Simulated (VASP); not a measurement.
# Au (P2_1/m) in VASP: further runs

Au is run at these levels: PBEsol; tasks: single point.

All numbers are computed with VASP 6.6.1; they aren't measurements. Logs are shortened: lines on timing, memory, paths and dates and some standing lists are left out, and cuts for length are marked.

## Step 1: The cell of the first run

Symmetry: P2_1/m, No. 11, monoclinic system. The conventional cell has a = 2.823 Å, b = 4.893 Å, c = 2.920 Å, α = 90.00°, β = 118.91°, γ = 90.00°. Au (site symmetry m) has 12 Au at 2.82 to 3.07 Å within 3.7 Å.

## Step 2: Single point, PBEsol (atom 1 (Au) moved by (-0.150, +0.150) A along x and y)

INCAR reads:

```
ALGO = Fast
EDIFF = 1E-6
ENCUT = 520
GGA = PS
ISIF = 2
ISMEAR = 0
LASPH = True
LCHARG = False
LREAL = False
LWAVE = False
NBANDS = 18
NELM = 60
PREC = Accurate
SIGMA = 0.15
```

KPOINTS reads:

```
k-points
0
Gamma
  20 20 10
```

POSCAR reads:

```
Au
1.0
    1.4113099650     -2.5559330250      0.0000000000
    1.4113099650      2.5559330250      0.0000000000
    0.0000000000      0.0000000000      4.8931696100
Au
2
Direct
    0.5828423606      0.3108734044      0.2500000000
    0.3346720300      0.6653279700      0.7500000000
```

Potentials or basis: VASP PAW PBE potentials, release 64 (Au).

On the command line:

```console
> cat potpaw_PBE.64/Au/POTCAR > POTCAR
> mpirun -np 1 vasp_std > vasp.out
```

OUTCAR:

```text
EDIFF = 1E-6
   ENCUT = 520
   GGA = PS
   ISIF = 2
   ISMEAR = 0
   LASPH = True
   LREAL = False
   NELM = 60
   PREC = Accurate

 ion  position               nearest neighbor table
   1  0.583  0.311  0.250-   2 2.89   2 2.89   2 2.93   2 2.93   2 3.07   2 3.07
   2  0.335  0.665  0.750-   1 2.89   1 2.89   1 2.93   1 2.93   1 3.07   1 3.07

  LATTYP: Found a base centered orthorhombic cell.
 ALAT       =     2.8226199300
 B/A-ratio  =     1.8110359088
 C/A-ratio  =     1.7335559627

  Lattice vectors:

 A1 = (   1.4113099650,  -2.5559330250,   0.0000000000)
 A2 = (   1.4113099650,   2.5559330250,   0.0000000000)
 A3 = (   0.0000000000,   0.0000000000,   4.8931696100)

Analysis of symmetry for initial positions (statically):
=====================================================================
 Subroutine PRICEL returns:
 Original cell was already a primitive cell.

 Routine SETGRP: Setting up the symmetry group for a
 base centered orthorhombic supercell.

 Subroutine GETGRP returns: Found  4 space group operations
 (whereof  1 operations were pure point group operations)
 out of a pool of  8 trial point group operations.

The static configuration has the point symmetry C_1 .
 The point group associated with its full space group is C_2h.

Analysis of symmetry for dynamics (positions and initial velocities):
=====================================================================
 Subroutine PRICEL returns:
 Original cell was already a primitive cell.

 Routine SETGRP: Setting up the symmetry group for a
 base centered orthorhombic supercell.

 Subroutine GETGRP returns: Found  4 space group operations
 (whereof  1 operations were pure point group operations)
 out of a pool of  8 trial point group operations.

The dynamic configuration has the point symmetry C_1 .
 The point group associated with its full space group is C_2h.

 Subroutine INISYM returns: Found  4 space group operations
 (whereof  1 operations are pure point group operations),
 and found     1 'primitive' translations

----------------------------------------------------------------------------------------

                                     Primitive cell

  volume of cell :      35.3014

  direct lattice vectors                    reciprocal lattice vectors
     1.411309965 -2.555933025  0.000000000     0.354280783 -0.195623279  0.000000000
     1.411309965  2.555933025  0.000000000     0.354280783  0.195623279  0.000000000
     0.000000000  0.000000000  4.893169610     0.000000000  0.000000000  0.204366511

  length of vectors
     2.919689957  2.919689957  4.893169610     0.404701545  0.404701545  0.204366511

  position of ions in fractional coordinates (direct lattice)
     0.582842361  0.310873404  0.250000000
     0.334672030  0.665327970  0.750000000

  ion indices of the primitive-cell ions
   primitive index   ion index
                 1           1
                 2           2

----------------------------------------------------------------------------------------

 KPOINTS: k-points

Automatic generation of k-mesh.
 Grid dimensions read from file:
 generate k-points for:   20   20   10

 Generating k-lattice:

  Cartesian coordinates                     Fractional coordinates (reciprocal lattice)
     0.017714039 -0.009781164  0.000000000     0.050000000  0.000000000  0.000000000
     0.017714039  0.009781164  0.000000000     0.000000000  0.050000000  0.000000000
     0.000000000  0.000000000  0.020436651     0.000000000  0.000000000  0.100000000

  Length of vectors
     0.020235077  0.020235077  0.020436651

  Shift w.r.t. Gamma in fractional coordinates (k-lattice)
     0.000000000  0.000000000  0.000000000

 Subroutine IBZKPT returns following result:
 ===========================================

 Found   1212 irreducible k-points:

 Following reciprocal coordinates:
            Coordinates               Weight
  0.000000  0.000000  0.000000      1.000000
  0.050000 -0.000000  0.000000      2.000000
 -0.000000  0.050000  0.000000      2.000000
  0.100000 -0.000000  0.000000      2.000000
 -0.000000  0.100000  0.000000      2.000000
  0.150000  0.000000  0.000000      2.000000
[... 16 lines left out ...]
  0.100000  0.050000  0.000000      2.000000
  0.050000  0.100000  0.000000      2.000000
 [... further k-points ...]
   k-points           NKPTS =   1212   k-points in BZ     NKDIM =   1212   number of bands    NBANDS=     18
   number of dos      NEDOS =    301   number of ions     NIONS =      2
   total plane-waves  NPLWV =  20736
   dimension x,y,z NGX =    24 NGY =   24 NGZ =   36
   dimension x,y,z NGXF=    48 NGYF=   48 NGZF=   72
   ions per type =               2
   NGX,Y,Z   is equivalent  to a cutoff of  13.67, 13.67, 12.23 a.u.
   NGXF,Y,Z  is equivalent  to a cutoff of  27.33, 27.33, 24.46 a.u.
 SYSTEM =  unknown system
   PREC   = accura    normal or accurate (medium, high low for compatibility)
   ISTART =      0    job   : 0-new  1-cont  2-samecut
   ICHARG =      2    charge: 1-file 2-atom 10-const
   ISPIN  =      1    spin polarized calculation?
   LNONCOLLINEAR =      F non collinear calculations
   LSORBIT =      F    spin-orbit coupling
   LASPH  =      T    aspherical Exc in radial PAW
   ENCUT  =  520.0 eV  38.22 Ry    6.18 a.u.   5.43  5.43  9.10*2*pi/ulx,y,z
   NELM   =     60;   NELMIN=  2; NELMDL= -5     # of ELM steps
   EDIFF  = 0.1E-05   stopping-criterion for ELM
   LREAL  =      F    real-space projection
   EDIFFG = 0.1E-04   stopping-criterion for IOM
   NSW    =      0    number of steps for IOM
   IBRION =     -1    ionic relax: 0-MD 1-quasi-New 2-CG
   NFREE  =      0    steps in history (QN), initial steepest desc. (CG)
   ISIF   =      2    stress and relaxation
   ISYM   =      2    0-nonsym 1-usesym 2-fastsym
   POTIM  = 0.5000    time-step for ionic-motion
   TEBEG  =    0.0;   TEEND  =   0.0 temperature during run
   PSTRESS=    0.0 pullay stress
   NELECT =      22.0000    total number of electrons
   NUPDOWN=      -1.0000    fix difference up-down
   EMIN   =  10.00;   EMAX   =-10.00  energy-range for DOS
   EFERMI =   0.00;   METHOD = LEGACY
   ISMEAR =     0;   SIGMA  =   0.15  broadening in eV -4-tet -1-fermi 0-gaus
   EFERMI_NEDOS =   21; number of points for ismear=-14 and -15
   IALGO  =     68    algorithm
   IMIX   =      4    mixing-type and parameters
     AMIX     =   0.40;   BMIX     =  1.00
     AMIX_MAG =   1.60;   BMIX_MAG =  1.00
  volume/ion in A,a.u.               =      17.65       119.11
  Fermi-wavevector in a.u.,A,eV,Ry     =   1.398358  2.642513 26.604898  1.955405
  Thomas-Fermi vector in A             =   2.521524
   LORBIT       =      0    0 simple, 1 ext, 2 COOP (PROOUT), +10 PAW based schemes
   GGA     = PS    functional components
   LHFCALC =     F    Hartree Fock is set to
   AEXX    =    0.0000 exact exchange contribution
   IVDW    =     0    specifies the selected vdW correction
   LEPSILON=     F    determine dielectric tensor
   LRPA    =     F    only Hartree local field effects (RPA)
 non-spin polarized calculation
 RMM-DIIS sequential band-by-band and
 Gauss-broadening in eV      SIGMA  =   0.15
  energy-cutoff  :      520.00
  volume of cell :       35.30
 maximum number of plane-waves:       968
 NGX is ok and might be reduce to    24

 number of electron      21.9999996 magnetization

 Free energy of the ion-electron system (eV)
  ---------------------------------------------------
  ext. energy  EPLUGINS =         0.00000000
  ---------------------------------------------------
  free energy    TOTEN  =        -7.80207366 eV

  energy without entropy =       -7.79430087  energy(sigma->0) =       -7.79818727

 E-fermi :   8.6606     XC(G=0): -12.6752

 val. band max:        8.6557079164   @ k =   0.0500  -0.4000  -0.4000
 cond. band min:       8.6615184080   @ k =   0.2000   0.5000  -0.3000
 fundamental gap:      0.0058104916
 Fermi energy:         8.6606174016

 k-point     1 :       0.0000    0.0000    0.0000
  band No.  band energies     occupation
      1      -0.8518      2.00000
      2       1.5668      2.00000
      3       3.7999      2.00000
      4       3.9726      2.00000
      5       4.4956      2.00000
      6       4.6452      2.00000
[... 10 lines left out ...]
     17      26.2439      0.00000
     18      28.4875      0.00000

 k-point     2 :       0.0500   -0.0000    0.0000
  band No.  band energies     occupation
      1      -0.7722      2.00000
      2       1.6330      2.00000
      3       3.8113      2.00000
      4       4.0240      2.00000
      5       4.5120      2.00000
      6       4.6434      2.00000
[... 10 lines left out ...]
     17      25.9217      0.00000
     18      27.6995      0.00000

 k-point     3 :      -0.0000    0.0500    0.0000
  band No.  band energies     occupation
      1      -0.7711      2.00000
      2       1.6365      2.00000
      3       3.8147      2.00000
      4       4.0178      2.00000
      5       4.5060      2.00000
      6       4.6447      2.00000
[... 10 lines left out ...]
     17      25.7007      0.00000
     18      28.0015      0.00000

 k-point     4 :       0.1000   -0.0000    0.0000
  band No.  band energies     occupation
      1      -0.5380      2.00000
      2       1.8210      2.00000
      3       3.8330      2.00000
      4       4.1676      2.00000
      5       4.5107      2.00000
      6       4.6659      2.00000
[... 375 lines left out ...]
      4       4.1521      2.00000
      5       4.5255      2.00000
      6       4.6471      2.00000
[... 10 lines left out ...]
     17      25.0382      0.00000
     18      27.2738      0.00000

 k-point    23 :       0.1000    0.0500    0.0000
  band No.  band energies     occupation
      1      -0.2981      2.00000
      2       2.0081      2.00000
      3       3.8944      2.00000
      4       4.3952      2.00000
      5       4.4777      2.00000
      6       4.6414      2.00000
[... 10 lines left out ...]
     17      24.7735      0.00000
     18      27.2439      0.00000

 k-point    24 :       0.0500    0.1000    0.0000
  band No.  band energies     occupation
      1      -0.2936      2.00000
      2       2.0232      2.00000
      3       3.8782      2.00000
      4       4.3112      2.00000
      5       4.5766      2.00000
      6       4.6347      2.00000
[... 10 lines left out ...]
     17      24.8417      0.00000
     18      26.9452      0.00000

 [... further k-points ...]

------------------------ aborting loop because EDIFF is reached ----------------------------------------

  FORCE on cell =-STRESS in cart. coord.  units (eV):
  Direction    XX          YY          ZZ          XY          YZ          ZX
  --------------------------------------------------------------------------------------
  -------------------------------------------------------------------------------------
  Total       -0.9436908     -1.2904311     -1.2836114      0.0457717      0.0000000      0.0000000
  in kB      -42.8300083    -58.5670394    -58.2575205      2.0773788      0.0000000      0.0000000
  external PRESSURE =     -53.2181894 kB  Pullay stress =       0.0000000 kB

 VOLUME and BASIS-vectors are now :
 -----------------------------------------------------------------------------
  energy-cutoff  :      520.00
  volume of cell :       35.30
      direct lattice vectors                 reciprocal lattice vectors
     1.411309965 -2.555933025  0.000000000     0.354280783 -0.195623279  0.000000000
     1.411309965  2.555933025  0.000000000     0.354280783  0.195623279  0.000000000
     0.000000000  0.000000000  4.893169610     0.000000000  0.000000000  0.204366511

 POSITION                                       TOTAL-FORCE (eV/Angst)
 -----------------------------------------------------------------------------------
      1.26131     -0.69513      1.22329         0.009768     -0.049583     -0.000000
      1.41131      0.84513      3.66988        -0.009768      0.049583      0.000000
 -----------------------------------------------------------------------------------
    total drift:                                0.000003      0.000004     -0.000000

  FREE ENERGIE OF THE ION-ELECTRON SYSTEM (eV)
  ---------------------------------------------------
  free  energy   TOTEN  =        -7.8020736596 eV

  energy  without entropy=       -7.7943008708  energy(sigma->0) =       -7.79818727
```

Run time: 11 min. Hardware: 1 thread of Intel Xeon 8481C, shared host; peak memory 0.67 GiB.

What came out:

- Free energy: -7.8021 eV
- Pressure: -5.3 GPa
- Largest force: 0.051 eV/Å
- Band gap on the k mesh: zero (bands 11 and 12 overlap by 6.47 eV)

Forces in eV/Å, atoms in the order of the input:
```
Au   0.010 -0.050  0.000
Au  -0.010  0.050  0.000
```

Stress tensor (GPa, compression positive):
```
-4.28  0.21  0.00
 0.21 -5.86  0.00
 0.00  0.00 -5.83
```

Caveat: the cell differs from its parent crystal (atom 1 (Au) moved by (-0.150, +0.150) A along x and y); the cell stands under tension; the PAW data sets were made with another functional, which shifts forces and pressure a little; spin-orbit coupling is left out, which moves the levels of the heavy elements.

## Step 3: Single point, PBEsol (atom 1 (Au) moved by (-0.150, +0.000) A along x and y)

INCAR reads:

```
PREC = Accurate
ENCUT = 520
EDIFF = 1E-7
ISMEAR = 0
SIGMA = 0.15
LREAL = F
LASPH = T
NELM = 60
ALGO = Fast
ISIF = 2
LWAVE = F
LCHARG = F
GGA = PS
NBANDS = 18
```

KPOINTS reads:

```
regular mesh
0
Gamma
  20 20 10
```

POSCAR, as its differences from that of step 2:

```diff
@@ -8,3 +8,3 @@
 Direct
-    0.5828423606      0.3108734044      0.2500000000
+    0.6121858525      0.2815299125      0.2500000000
     0.3346720300      0.6653279700      0.7500000000
```

Potentials or basis: VASP PAW PBE potentials, release 64 (Au).

On the command line:

```console
> cat potpaw_PBE.64/Au/POTCAR > POTCAR
> mpirun -np 1 vasp_std > vasp.out
```

It took 3.3 min on 1 thread of Intel Xeon 6975P-C (Granite Rapids), shared host; peak memory 0.67 GiB.

Results (log left out):

```
Free energy            : -7.8025 eV
Pressure               : -5.3 GPa
Largest force          : 0.069 eV/Å
Band gap on the k mesh : zero (bands 11 and 12 overlap by 6.48 eV)
```

Forces on the atoms (eV/Å):
```
Au   0.059  0.035  0.000
Au  -0.059 -0.035  0.000
```

Stress tensor (GPa, compression positive):
```
-4.09  0.29  0.00
 0.29 -6.12  0.00
 0.00  0.00 -5.82
```

Levels at points of the mesh, in eV from the Fermi level:
| k point | band 9 | band 10 | band 11 | band 12 | band 13 | band 14 |
| --- | --- | --- | --- | --- | --- | --- |
| (0.00, 0.00, 0.00) | -3.10 | -2.32 | -1.91 | -1.06 | 2.43 | 14.54 |
| (0.50, 0.00, 0.00) | -1.71 | -1.64 | 0.26 | 1.93 | 5.46 | 6.59 |
| (0.00, 0.50, 0.00) | -1.79 | -1.56 | 0.77 | 1.55 | 6.04 | 6.93 |
| (0.50, 0.50, 0.00) | -1.82 | -1.66 | 0.24 | 1.28 | 5.34 | 6.77 |
| (0.00, 0.00, 0.50) | -2.62 | -2.62 | -2.45 | -2.45 | 10.19 | 10.19 |
| (0.50, 0.00, 0.50) | -1.65 | -1.65 | 0.94 | 0.94 | 3.84 | 3.84 |
| (0.00, 0.50, 0.50) | -1.63 | -1.63 | 0.42 | 0.42 | 4.19 | 4.19 |
| (0.50, 0.50, 0.50) | -1.72 | -1.72 | 0.29 | 0.29 | 3.48 | 3.48 |

Caveat: the cell differs from its parent crystal (atom 1 (Au) moved by (-0.150, +0.000) A along x and y); the cell stands under tension; the PAW data sets were made with another functional, which shifts forces and pressure a little; spin-orbit coupling is left out, which moves the levels of the heavy elements.
